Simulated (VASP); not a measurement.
A run of VASP 6.6.1 is set up as follows.

The input INCAR:

```
SYSTEM = GaSi7O15
PREC     = Accurate       ! precision mode
ENCUT    = 520            ! plane-wave cutoff, eV
EDIFF    = 1E-6           ! SCF threshold, eV
ISMEAR   = -1             ! smearing method
SIGMA    = 0.01           ! smearing width, eV
LREAL    = .FALSE.        ! projectors in reciprocal space
LASPH    = .TRUE.         ! aspherical terms in the spheres
NELM     = 200            ! most SCF steps
ALGO     = Normal         ! electronic algorithm
ISIF     = 2              ! what is computed and relaxed
LWAVE    = .FALSE.        ! write WAVECAR
LCHARG   = .FALSE.        ! write CHGCAR
ISPIN    = 2              ! spin polarisation
MAGMOM   = 0.043 0.043 0.043 0.043 0.043 0.043 0.043 0.043 0.043 0.043 0.043 0.043 0.043 0.043 0.043 0.043 0.043 0.043 0.043 0.043 0.043 0.043 0.043 ! initial moments
LORBIT   = 11             ! projections on sites
NUPDOWN  = 1.0            ! fixed moment
GGA      = PE             ! functional
NBANDS   = 86             ! bands
GGA_COMPAT= .FALSE.
```

File KPOINTS:

```
Automatic mesh
0
G
  1 1 1
  0 0 0
```

POSCAR

```
GaSi7O15
1.0
    0.0000000000      5.0813926900      7.0944098900
    5.0813926900      0.0000000000      7.0944098900
    5.0813926900      5.0813926900      0.0000000000
Si Ga O
7 1 15
Direct
    0.2364837111      0.2802484846      0.4904036257
    0.7341048690      0.7639150036      1.0095161303
    0.1473500028      0.6118275868      0.0862393048
    0.6153053992      0.1334404560      0.6234195693
    0.3503794031      0.9072409118      0.3914670217
    0.8877900317      0.3812649200      0.8792635199
    0.0165664370     -0.0032397472      0.2345324403
    0.5263609620      0.4983275057      0.7408052250
    0.0406872094      0.4111338792      0.6640190037
    0.5354693843      0.8791661042      0.1874552594
    1.0595723160      0.8366966068      0.1212325078
    0.4465618094      0.1315769032      0.5849144649
    0.9503162359      0.6300994962      1.0879415080
    0.2064736714      0.8686842513      0.3539034090
    0.7594559351      0.3288796869      0.8391213636
    0.0201776852      0.1858665133      0.0560854622
    0.4572028271      0.7487152313      0.5909293140
    0.2044579861      0.1433479679      0.4317587358
    0.7298899684      0.6015074482      0.9594831077
    0.3705091980      0.4098972186      0.8259568834
    0.7922601808      0.1030400765      0.4052628943
    0.2633899419      0.4366570074      0.2778744649
    0.7318819048      0.9412817810      0.8060984240
```

Potentials or basis: VASP PAW PBE potentials, release 64 (Si, Ga_d, O).

Run with:

```bash
$ cat potpaw_PBE.64/Si/POTCAR potpaw_PBE.64/Ga_d/POTCAR potpaw_PBE.64/O/POTCAR > POTCAR
$ mpirun -np 1 vasp_gam > vasp.out
```

Question: Estimate the pressure.

Answer: -0.3 GPa.

Question: Estimate the largest force.

Answer: 0.220 eV/Å.

Forces on the atoms (eV/Å):
```
Si  -0.026  0.003  0.000
Si   0.033  0.058 -0.009
Si  -0.044 -0.040 -0.003
Si  -0.044  0.000  0.036
Si  -0.012  0.036 -0.015
Si   0.012  0.018  0.025
Si   0.009  0.003 -0.005
Ga  -0.016  0.002  0.059
O    0.009 -0.025  0.006
O    0.049 -0.150  0.046
O   -0.027  0.009  0.001
O    0.045 -0.057 -0.011
O    0.000  0.000 -0.027
O    0.015  0.026 -0.011
O    0.000 -0.026 -0.015
O   -0.010 -0.008  0.032
O   -0.052  0.060 -0.029
O    0.000  0.021  0.002
O    0.004  0.021 -0.026
O    0.207 -0.032 -0.068
O   -0.066 -0.027  0.013
O   -0.015  0.045  0.001
O   -0.070  0.062 -0.004
```

Caveat: the k points lie up to 0.98 Å⁻¹ apart, too coarse for converged energies, forces and pressures; the total moment is fixed, so each spin has its own Fermi level and the state may be an excited one.

The PBE single point behind this (23 atoms in its input) took 76 s on one MPI rank of AMD EPYC 9R45 (Zen 5). The host was shared with other jobs, which can slow a run.
